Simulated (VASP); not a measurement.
A run of VASP 6.6.1:

Contents of INCAR:

```
SYSTEM = TiB4
PREC = Accurate
ENCUT = 520
EDIFF = 1E-7
ISMEAR = 0
SIGMA = 0.1
LREAL = .False.
LASPH = .True.
NELM = 100
ALGO = Normal
ISIF = 2
LWAVE = .False.
LCHARG = .False.
GGA = PE
NBANDS = 20
```

Contents of KPOINTS:

```
regular mesh
0
Gamma
  12 12 8
  0 0 0
```

File POSCAR:

```
TiB4
1.0
    3.0158438208      0.0000000000      0.0000000000
    0.0000000000      3.1997312474      0.0000000000
    0.0000000000      0.0000000000      5.1058469900
Ti B
1 4
Direct
    0.0000000000      0.5000000000      0.0000000000
    0.5000000000      0.0000000000      0.8258627176
    0.0000000000      0.0000000000      0.3377362265
    0.0000000000      0.0000000000      0.6622637735
    0.5000000000      0.0000000000      0.1741372824
```

Potentials or basis: VASP PAW PBE potentials, release 64 (Ti_sv, B).

Launch:

```console
$ cat potpaw_PBE.64/Ti_sv/POTCAR potpaw_PBE.64/B/POTCAR > POTCAR
$ mpirun -np 1 vasp_std > vasp.out
```

Hardware: 1 thread of Intel(R) Xeon(R) Platinum 8488C (Sapphire Rapids) (shared host).

Q: Estimate the wall time of this run.

A: Wall time 4.8 min on 1 thread of Intel(R) Xeon(R) Platinum 8488C (Sapphire Rapids), with other jobs on the host, peak memory 0.32 GiB. Counts: scf iterations 16, k points 245.
